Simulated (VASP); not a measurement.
Write the native input for VASP 6.6.1 that does the following.

```
Task                   : single point
Functional             : PBE
Potentials or basis    : VASP PAW PBE potentials, release 64 (Si, N)
Cutoff                 : 600 eV
k mesh                 : 5 × 5 × 1
Occupations            : gaussian, width 0.2 eV
Spin                   : no spin polarisation
Dipole correction      : no
Further INCAR settings : ALGO = Normal; EDIFF = 1e-06; NBANDS = 37
```

The structure of Si5N lies in POSCAR:

```
Si5N
1.0
    3.5404660260      0.0000000000      0.0000000000
   -1.7702330130      3.0661335197      0.0000000000
    0.0000000000      0.0000000000     20.5375313694
Si N
10 2
Direct
    0.6666666667      0.3333333333      0.3799855832
    0.6666666667      0.3333333333      0.2653236240
    0.6666666667      0.3333333333      0.6200144168
    0.6666666667      0.3333333333      0.7346763760
    0.3333333333      0.6666666667      0.7816819472
    0.3333333333      0.6666666667      0.8958952017
    0.0000000000      0.0000000000      0.9427742688
    0.0000000000      0.0000000000      0.0572257312
    0.3333333333      0.6666666667      0.2183180528
    0.3333333333      0.6666666667      0.1041047983
    0.0000000000      0.0000000000      0.3922895769
    0.0000000000      0.0000000000      0.6077104231
```

These files were run (other wordings do the same):

INCAR

```
SYSTEM = Si5N
  PREC = Accurate
  ENCUT = 600
  EDIFF = 1E-6
  ISMEAR = 0
  SIGMA = 0.2
  LREAL = .False.
  LASPH = .True.
  NELM = 120
  ALGO = Normal
  ISIF = 2
  LWAVE = .False.
  LCHARG = .True.
  GGA = PE
  LELF = .True.
  LVHAR = .True.
  NBANDS = 37
  GGA_COMPAT = .False.
```

KPOINTS

```
Automatic mesh
0
Gamma
  5 5 1
  0 0 0
```

Potentials or basis: VASP PAW PBE potentials, release 64 (Si, N).

The run is started by

```bash
$ cat potpaw_PBE.64/Si/POTCAR potpaw_PBE.64/N/POTCAR > POTCAR
$ mpirun -np 1 vasp_std > vasp.out
```

It gave:

```json
{"Pressure": "0.0 GPa", "Largest force": "0.040 eV/Å", "Band gap on the k mesh": "zero (bands 25 and 26 overlap by 0.32 eV)"}
```

Caveat: the k points lie up to 0.41 Å⁻¹ apart.

Run time: 2.7 min on 1 thread of Intel Xeon 8481C, on a shared host, peak memory 0.35 GiB.
